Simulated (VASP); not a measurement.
# W2C in VASP: single point with PBE

Aim: the single point of W2C with PBE.

Everything below comes from runs of VASP 6.6.1. Logs are shortened: lines on timing, memory, paths and dates and some standing lists are left out, and cuts for length are marked.

## (1) The cell of the first run

The cell holds a slab with vacuum, 15 atoms: a = 4.747 Å, b = 5.227 Å, c = 21.106 Å, α = 90.00°, β = 90.00°, γ = 90.00°.

## (2) Single point, PBE

Contents of INCAR:

```
PREC = Accurate
ENCUT = 520
EDIFF = 1E-7
ISMEAR = 0
SIGMA = 0.1
LREAL = Auto
LASPH = T
NELM = 80
ALGO = Normal
ISIF = 2
LWAVE = F
LCHARG = F
LDIPOL = T
IDIPOL = 3
DIPOL = 0.5 0.5 0.501
GGA = PE
NBANDS = 93
LUSENCCL = F
```

Contents of KPOINTS:

```
regular mesh
0
Gamma
  7 7 1
```

Contents of POSCAR:

```
W2C
1.0
    4.7465734074      0.0000000000      0.0000000000
    0.0000000000      5.2274828754      0.0000000000
    0.0000000000      0.0000000000     21.1055243223
C W
5 10
Direct
    0.5000000000      0.7500000000      0.3553571987
    0.0000000000      0.2500000000      0.4294421589
    0.0000000000      0.7500000000      0.4997670557
    0.5000000000      0.2500000000      0.5738520160
    0.5000000000      0.7500000000      0.6441769128
    0.7554717509      0.0810363780      0.3558230872
    0.2445282491      0.4189636220      0.3558230872
    0.2554717509      0.9189636220      0.4289762704
    0.7445282491      0.5810363780      0.4289762704
    0.2554717509      0.4189636220      0.5002329443
    0.7445282491      0.0810363780      0.5002329443
    0.7554717509      0.5810363780      0.5733861275
    0.2445282491      0.9189636220      0.5733861275
    0.7554717509      0.0810363780      0.6446428013
    0.2445282491      0.4189636220      0.6446428013
```

Potentials or basis: VASP PAW PBE potentials, release 64 (C, W_sv).

Run with:

```sh
cat potpaw_PBE.64/C/POTCAR potpaw_PBE.64/W_sv/POTCAR > POTCAR
mpirun -np 1 vasp_std > vasp.out
```

OUTCAR:

```text
PREC = Accurate
   ENCUT = 520
   EDIFF = 1E-7
   ISMEAR = 0
   LREAL = Auto
   LASPH = T
   NELM = 80
   ISIF = 2
   GGA = PE

 ion  position               nearest neighbor table
   1  0.500  0.750  0.355-   6 2.11   7 2.11   8 2.13   9 2.13
   2  0.000  0.250  0.429-   8 2.11   9 2.11  10 2.12  11 2.12   6 2.13   7 2.13
   3  0.000  0.750  0.500-  10 2.11  11 2.11   8 2.12   9 2.12  12 2.13  13 2.13
   4  0.500  0.250  0.574-  12 2.11  13 2.11  14 2.12  15 2.12  10 2.13  11 2.13
   5  0.500  0.750  0.644-  14 2.11  15 2.11  12 2.12  13 2.12
   6  0.755  0.081  0.356-   1 2.11   2 2.13   7 2.92   8 2.96   8 2.96   7 3.00   9 3.04   9 3.04
                            11 3.05
   7  0.245  0.419  0.356-   1 2.11   2 2.13   6 2.92   9 2.96   9 2.96   6 3.00   8 3.04   8 3.04
                            10 3.05
   8  0.255  0.919  0.429-   2 2.11   3 2.12   1 2.13  11 2.89   9 2.92   6 2.96   6 2.96  11 2.98
                             9 3.00  10 3.02  10 3.02   7 3.04   7 3.04  13 3.05
   9  0.745  0.581  0.429-   2 2.11   3 2.12   1 2.13  10 2.89   8 2.92   7 2.96   7 2.96  10 2.98
                             8 3.00  11 3.02  11 3.02   6 3.04   6 3.04  12 3.05
  10  0.255  0.419  0.500-   3 2.11   2 2.12   4 2.13   9 2.89  11 2.92  12 2.96  12 2.96   9 2.98
                            11 3.00   8 3.02   8 3.02  13 3.04  13 3.04  15 3.05   7 3.05
  11  0.745  0.081  0.500-   3 2.11   2 2.12   4 2.13   8 2.89  10 2.92  13 2.96  13 2.96   8 2.98
                            10 3.00   9 3.02   9 3.02  12 3.04  12 3.04  14 3.05   6 3.05
  12  0.755  0.581  0.573-   4 2.11   5 2.12   3 2.13  15 2.89  13 2.92  10 2.96  10 2.96  15 2.98
                            13 3.00  14 3.02  14 3.02  11 3.04  11 3.04   9 3.05
  13  0.245  0.919  0.573-   4 2.11   5 2.12   3 2.13  14 2.89  12 2.92  11 2.96  11 2.96  14 2.98
                            12 3.00  15 3.02  15 3.02  10 3.04  10 3.04   8 3.05
  14  0.755  0.081  0.645-   5 2.11   4 2.12  13 2.89  15 2.92  13 2.98  15 3.00  12 3.02  12 3.02
                            11 3.05
  15  0.245  0.419  0.645-   5 2.11   4 2.12  12 2.89  14 2.92  12 2.98  14 3.00  13 3.02  13 3.02
                            10 3.05

  LATTYP: Found a simple orthorhombic cell.
 ALAT       =     4.7465734074
 B/A-ratio  =     1.1013171875
 C/A-ratio  =     4.4464759124

  Lattice vectors:

 A1 = (   4.7465734074,   0.0000000000,   0.0000000000)
 A2 = (   0.0000000000,   5.2274828754,   0.0000000000)
 A3 = (   0.0000000000,   0.0000000000,  21.1055243223)

Analysis of symmetry for initial positions (statically):
=====================================================================
 Subroutine PRICEL returns:
 Original cell was already a primitive cell.

 Routine SETGRP: Setting up the symmetry group for a
 simple orthorhombic supercell.

 Subroutine GETGRP returns: Found  2 space group operations
 (whereof  1 operations were pure point group operations)
 out of a pool of  8 trial point group operations.

The static configuration has the point symmetry C_1 .
 The point group associated with its full space group is C_2 .

Analysis of symmetry for dynamics (positions and initial velocities):
=====================================================================
 Subroutine PRICEL returns:
 Original cell was already a primitive cell.

 Routine SETGRP: Setting up the symmetry group for a
 simple orthorhombic supercell.

 Subroutine GETGRP returns: Found  2 space group operations
 (whereof  1 operations were pure point group operations)
 out of a pool of  8 trial point group operations.

The dynamic configuration has the point symmetry C_1 .
 The point group associated with its full space group is C_2 .

 Subroutine INISYM returns: Found  2 space group operations
 (whereof  1 operations are pure point group operations),
 and found     1 'primitive' translations

----------------------------------------------------------------------------------------

                                     Primitive cell

  volume of cell :     523.6836

  direct lattice vectors                    reciprocal lattice vectors
     4.746573407  0.000000000  0.000000000     0.210678297  0.000000000  0.000000000
     0.000000000  5.227482875  0.000000000     0.000000000  0.191296657  0.000000000
     0.000000000  0.000000000 21.105524322     0.000000000  0.000000000  0.047380960

  length of vectors
     4.746573407  5.227482875 21.105524322     0.210678297  0.191296657  0.047380960

  position of ions in fractional coordinates (direct lattice)
     0.500000000  0.750000000  0.355357199
     0.000000000  0.250000000  0.429442159
     0.000000000  0.750000000  0.499767056
     0.500000000  0.250000000  0.573852016
     0.500000000  0.750000000  0.644176913
     0.755471751  0.081036378  0.355823087
     0.244528249  0.418963622  0.355823087
     0.255471751  0.918963622  0.428976270
     0.744528249  0.581036378  0.428976270
     0.255471751  0.418963622  0.500232944
     0.744528249  0.081036378  0.500232944
     0.755471751  0.581036378  0.573386128
     0.244528249  0.918963622  0.573386128
     0.755471751  0.081036378  0.644642801
     0.244528249  0.418963622  0.644642801

  ion indices of the primitive-cell ions
   primitive index   ion index
                 1           1
                 2           2
                 3           3
                 4           4
                 5           5
                 6           6
                 7           7
                 8           8
                 9           9
                10          10
                11          11
                12          12
                13          13
                14          14
                15          15

----------------------------------------------------------------------------------------

 KPOINTS: regular mesh

Automatic generation of k-mesh.
 Grid dimensions read from file:
 generate k-points for:    7    7    1

 Generating k-lattice:

  Cartesian coordinates                     Fractional coordinates (reciprocal lattice)
     0.030096900  0.000000000  0.000000000     0.142857143  0.000000000  0.000000000
     0.000000000  0.027328094  0.000000000     0.000000000  0.142857143  0.000000000
     0.000000000  0.000000000  0.047380960     0.000000000  0.000000000  1.000000000

  Length of vectors
     0.030096900  0.027328094  0.047380960

  Shift w.r.t. Gamma in fractional coordinates (k-lattice)
     0.000000000  0.000000000  0.000000000

 Subroutine IBZKPT returns following result:
 ===========================================

 Found     25 irreducible k-points:

 Following reciprocal coordinates:
            Coordinates               Weight
  0.000000  0.000000  0.000000      1.000000
  0.142857  0.000000  0.000000      2.000000
  0.285714  0.000000  0.000000      2.000000
  0.428571  0.000000  0.000000      2.000000
  0.000000  0.142857  0.000000      2.000000
  0.142857  0.142857  0.000000      2.000000
[... 16 lines left out ...]
  0.285714 -0.428571  0.000000      2.000000
  0.428571  0.428571  0.000000      2.000000
   k-points           NKPTS =     25   k-points in BZ     NKDIM =     25   number of bands    NBANDS=     93
   number of dos      NEDOS =    301   number of ions     NIONS =     15
   total plane-waves  NPLWV = 230400
   dimension x,y,z NGX =    36 NGY =   40 NGZ =  160
   dimension x,y,z NGXF=    72 NGYF=   80 NGZF=  320
   ions per type =               5  10
   NGX,Y,Z   is equivalent  to a cutoff of  12.61, 12.72, 12.60 a.u.
   NGXF,Y,Z  is equivalent  to a cutoff of  25.22, 25.44, 25.21 a.u.
 SYSTEM =  unknown system
   PREC   = accura    normal or accurate (medium, high low for compatibility)
   ISTART =      0    job   : 0-new  1-cont  2-samecut
   ICHARG =      2    charge: 1-file 2-atom 10-const
   ISPIN  =      1    spin polarized calculation?
   LNONCOLLINEAR =      F non collinear calculations
   LSORBIT =      F    spin-orbit coupling
   LASPH  =      T    aspherical Exc in radial PAW
   ENCUT  =  520.0 eV  38.22 Ry    6.18 a.u.   8.83  9.72 39.24*2*pi/ulx,y,z
   NELM   =     80;   NELMIN=  2; NELMDL= -5     # of ELM steps
   EDIFF  = 0.1E-06   stopping-criterion for ELM
   LREAL  =      T    real-space projection
   EDIFFG = 0.1E-05   stopping-criterion for IOM
   NSW    =      0    number of steps for IOM
   IBRION =     -1    ionic relax: 0-MD 1-quasi-New 2-CG
   NFREE  =      0    steps in history (QN), initial steepest desc. (CG)
   ISIF   =      2    stress and relaxation
   ISYM   =      2    0-nonsym 1-usesym 2-fastsym
   POTIM  = 0.5000    time-step for ionic-motion
   TEBEG  =    0.0;   TEEND  =   0.0 temperature during run
   PSTRESS=    0.0 pullay stress
   NELECT =     160.0000    total number of electrons
   NUPDOWN=      -1.0000    fix difference up-down
   EMIN   =  10.00;   EMAX   =-10.00  energy-range for DOS
   EFERMI =   0.00;   METHOD = LEGACY
   ISMEAR =     0;   SIGMA  =   0.10  broadening in eV -4-tet -1-fermi 0-gaus
   EFERMI_NEDOS =   21; number of points for ismear=-14 and -15
   IALGO  =     38    algorithm
   IMIX   =      4    mixing-type and parameters
     AMIX     =   0.40;   BMIX     =  1.00
     AMIX_MAG =   1.60;   BMIX_MAG =  1.00
  volume/ion in A,a.u.               =      34.91       235.60
  Fermi-wavevector in a.u.,A,eV,Ry     =   1.102618  2.083646 16.541514  1.215767
  Thomas-Fermi vector in A             =   2.239064
   LORBIT       =      0    0 simple, 1 ext, 2 COOP (PROOUT), +10 PAW based schemes
   GGA     = PE    functional components
   LHFCALC =     F    Hartree Fock is set to
   AEXX    =    0.0000 exact exchange contribution
   IVDW    =     0    specifies the selected vdW correction
   LEPSILON=     F    determine dielectric tensor
   LRPA    =     F    only Hartree local field effects (RPA)
 non-spin polarized calculation
 Gauss-broadening in eV      SIGMA  =   0.10
  energy-cutoff  :      520.00
  volume of cell :      523.68
 maximum number of plane-waves:     14130
 NGX is ok and might be reduce to    36
   NGX = 17   NGY = 19   NGZ = 79

 dipolmoment           0.000000      0.000000     -0.005356 electrons x Angstroem

 number of electron     159.9999996 magnetization

 dipolmoment           0.000000      0.000000      0.003872 electrons x Angstroem

 Free energy of the ion-electron system (eV)
  ---------------------------------------------------
  ext. energy  EPLUGINS =         0.00000000
  ---------------------------------------------------
  free energy    TOTEN  =      -164.10331865 eV

  energy without entropy =     -164.03795647  energy(sigma->0) =     -164.07063756

 E-fermi :   1.2696     XC(G=0):  -5.9819

 val. band max:        1.2653620138   @ k =   0.2857  -0.2857   0.0000
 cond. band min:       1.2746487454   @ k =   0.0000   0.1429   0.0000
 fundamental gap:      0.0092867317
 Fermi energy:         1.2696443780

 k-point     1 :       0.0000    0.0000    0.0000
  band No.  band energies     occupation
      1     -73.2945      2.00000
      2     -73.2609      2.00000
      3     -73.2125      2.00000
      4     -73.2080      2.00000
      5     -73.1908      2.00000
      6     -73.1756      2.00000
[... 2269 lines left out ...]
     91       2.6912      0.00000
     92       2.8297      0.00000

 [... further k-points ...]

 [bands above 92 left out]

------------------------ aborting loop because EDIFF is reached ----------------------------------------

 vacuum level on the upper side and lower side of the slab       (xc-potential included)        -0.090        -0.120

  FORCE on cell =-STRESS in cart. coord.  units (eV):
  Direction    XX          YY          ZZ          XY          YZ          ZX
  --------------------------------------------------------------------------------------
  -------------------------------------------------------------------------------------
  Total      -17.3091218    -14.5551406    -12.0821392     -6.2237253      0.0000000      0.0000000
  in kB      -52.9561800    -44.5305460    -36.9645523    -19.0410998      0.0000000      0.0000000
  external PRESSURE =     -44.8170928 kB  Pullay stress =       0.0000000 kB

 VOLUME and BASIS-vectors are now :
 -----------------------------------------------------------------------------
  energy-cutoff  :      520.00
  volume of cell :      523.68
      direct lattice vectors                 reciprocal lattice vectors
     4.746573407  0.000000000  0.000000000     0.210678297  0.000000000  0.000000000
     0.000000000  5.227482875  0.000000000     0.000000000  0.191296657  0.000000000
     0.000000000  0.000000000 21.105524322     0.000000000  0.000000000  0.047380960

 POSITION                                       TOTAL-FORCE (eV/Angst)
 -----------------------------------------------------------------------------------
      2.37329      3.92061      7.50000         0.000000      0.000000     -0.776152
      0.00000      1.30687      9.06360         0.000000      0.000000     -0.881209
      0.00000      3.92061     10.54785         0.000000      0.000000      0.217347
      2.37329      1.30687     12.11145         0.000000      0.000000      1.348704
      2.37329      3.92061     13.59569         0.000000      0.000000      1.166905
      3.58590      0.42362      7.50983        -1.660087     -0.368317      1.851623
      1.16067      2.19013      7.50983         1.660087      0.368317      1.851623
      1.21262      4.80387      9.05377        -0.041498      0.258480     -0.610570
      3.53396      3.03736      9.05377         0.041498     -0.258480     -0.610570
      1.21262      2.19013     10.55768         0.201913     -0.094936     -0.256688
      3.53396      0.42362     10.55768        -0.201913      0.094936     -0.256688
      3.58590      3.03736     12.10161         0.484437     -0.068939      0.865153
      1.16067      4.80387     12.10161        -0.484437      0.068939      0.865153
      3.58590      0.42362     13.60552        -0.437886     -0.525457     -2.387316
      1.16067      2.19013     13.60552         0.437886      0.525457     -2.387316
 -----------------------------------------------------------------------------------
    total drift:                               -0.000000      0.000000     -0.000019

  FREE ENERGIE OF THE ION-ELECTRON SYSTEM (eV)
  ---------------------------------------------------
  free  energy   TOTEN  =      -164.1033186546 eV

  energy  without entropy=     -164.0379564667  energy(sigma->0) =     -164.07063756

 vacuum level on the upper side and lower side of the slab         5.656         5.626
```

Run time: 10 min. Hardware: 1 × NVIDIA H100 80GB with 1 thread of AMD EPYC 7R13 (Zen 3), shared host; peak memory 1.9 GiB.

What came out:

```yaml
Free_energy: -164.1033 eV
Largest_force: 2.514 eV/Å
Band_gap_on_the_k_mesh: zero (bands 80 and 81 overlap by 0.48 eV)
```

Forces in eV/Å, atoms in the order of the input:
```
C    0.000  0.000 -0.776
C    0.000  0.000 -0.881
C    0.000  0.000  0.217
C    0.000  0.000  1.349
C    0.000  0.000  1.167
W   -1.660 -0.368  1.852
W    1.660  0.368  1.852
W   -0.041  0.258 -0.611
W    0.041 -0.258 -0.611
W    0.202 -0.095 -0.257
W   -0.202  0.095 -0.257
W    0.484 -0.069  0.865
W   -0.484  0.069  0.865
W   -0.438 -0.525 -2.387
W    0.438  0.525 -2.387
```

Caveat: spin-orbit coupling is left out, which moves the levels of the heavy elements.
